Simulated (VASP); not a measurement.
Input of a VASP 6.6.1 run:

Contents of POSCAR:

```
BN
1.0
    2.5040000000      0.0000000000      0.0000000000
   -1.2520000000      2.1685276111      0.0000000000
    0.0000000000      0.0000000000     10.0000000000
B N
1 1
Direct
    0.3333333333      0.6666666667      0.5000000000
    0.6666666667      0.3333333333      0.5000000000
```

Contents of INCAR.step1:

```
SYSTEM = BN
  PREC = Accurate
  ENCUT = 500
  EDIFF = 1E-8
  ISMEAR = 0
  SIGMA = 0.01
  LREAL = .FALSE.
  LASPH = .TRUE.
  NELM = 100
  ALGO = Normal
  LWAVE = .TRUE.
  LCHARG = .FALSE.
  GGA = PE
```

Contents of INCAR.step2:

```
SYSTEM = BN
  PREC = Accurate
  ENCUT = 500
  EDIFF = 1E-8
  ISMEAR = 0
  SIGMA = 0.01
  LREAL = .FALSE.
  LASPH = .TRUE.
  NELM = 1
  ALGO = Exact
  LWAVE = .TRUE.
  LCHARG = .FALSE.
  GGA = PE
  NBANDS = 273
  LOPTICS = .TRUE.
  ISTART = 1
```

Contents of INCAR.step3:

```
SYSTEM = BN
  PREC = Accurate
  ENCUT = 500
  EDIFF = 1E-8
  ISMEAR = 0
  SIGMA = 0.01
  LREAL = .FALSE.
  LASPH = .TRUE.
  ALGO = EVGW0
  LWAVE = .FALSE.
  LCHARG = .FALSE.
  GGA = PE
  NELMGW = 1
  NBANDS = 273
  ENCUTGW = 113.3
  NOMEGA = 48
  PRECFOCK = Fast
  ISTART = 1
  NBANDSGW = 12
```

Contents of KPOINTS:

```
regular mesh
0
G
  3 3 1
  0 0 0
```

Potentials or basis: VASP PAW PBE potentials, release 64 (B_GW, N_GW).

Run with:

```sh
$ cat potpaw_PBE.64/B_GW/POTCAR potpaw_PBE.64/N_GW/POTCAR > POTCAR
$ cp INCAR.step1 INCAR
$ mpirun -np 1 vasp_std > vasp.out
$ cp INCAR.step2 INCAR
$ mpirun -np 1 vasp_std > vasp.out
$ cp INCAR.step3 INCAR
$ mpirun -np 1 vasp_std > vasp.out
```

What does it give for the quasiparticle gap?

6.12 eV.

Estimate the least direct quasiparticle gap.

7.70 eV.

Estimate the least direct gap of the starting levels on the mesh.

4.66 eV.

Caveat: the k points lie up to 0.97 Å⁻¹ apart; bands, screening cutoff and mesh are small and nothing is extrapolated, so the quasiparticle values aren't converged.

The VASP run behind this (2 atoms in its input) took 45 s of wall time on one MPI rank of Intel Xeon 8259CL. The host was shared, so the time is rough.
